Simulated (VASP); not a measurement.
A run of VASP 6.6.1:

The input INCAR:

```
SYSTEM = CsGeBr3
ALGO = Normal
EDIFF = 1E-6
ENCUT = 500
GGA = PS
GGA_COMPAT = .FALSE.
ISIF = 2
ISMEAR = 0
LASPH = .TRUE.
LCHARG = .TRUE.
LELF = .TRUE.
LREAL = .FALSE.
LVHAR = .TRUE.
LWAVE = .FALSE.
NBANDS = 30
NELM = 120
PREC = Accurate
SIGMA = 0.05
```

KPOINTS

```
k-points
0
G
  4 4 4
  0 0 0
```

File POSCAR:

```
CsGeBr3
1.0
    3.9692830000      2.2916670000      3.3349690000
   -3.9692830000      2.2916670000      3.3349690000
    0.0000000000     -4.5833330000      3.3349690000
Cs Ge Br
1 1 3
Direct
    0.0013040000      0.0013040000      0.0013040000
    0.4770830000      0.4770830000      0.4770830000
    0.0286680000      0.5054720000      0.5054720000
    0.5054720000      0.5054720000      0.0286680000
    0.5054720000      0.0286680000      0.5054720000
```

Potentials or basis: VASP PAW PBE potentials, release 64 (Cs_sv, Ge_d, Br).

The run is started by

```console
$ cat potpaw_PBE.64/Cs_sv/POTCAR potpaw_PBE.64/Ge_d/POTCAR potpaw_PBE.64/Br/POTCAR > POTCAR
$ mpirun -np 1 vasp_std > vasp.out
```

Hardware: 1 thread of Intel Xeon 8481C, on a shared host.

Problem. Estimate the wall time of this run.

Solution. Run time: 57 s on 1 thread of Intel Xeon 8481C (shared host), peak memory 0.29 GiB. Counts: scf iterations 13, k points 13.
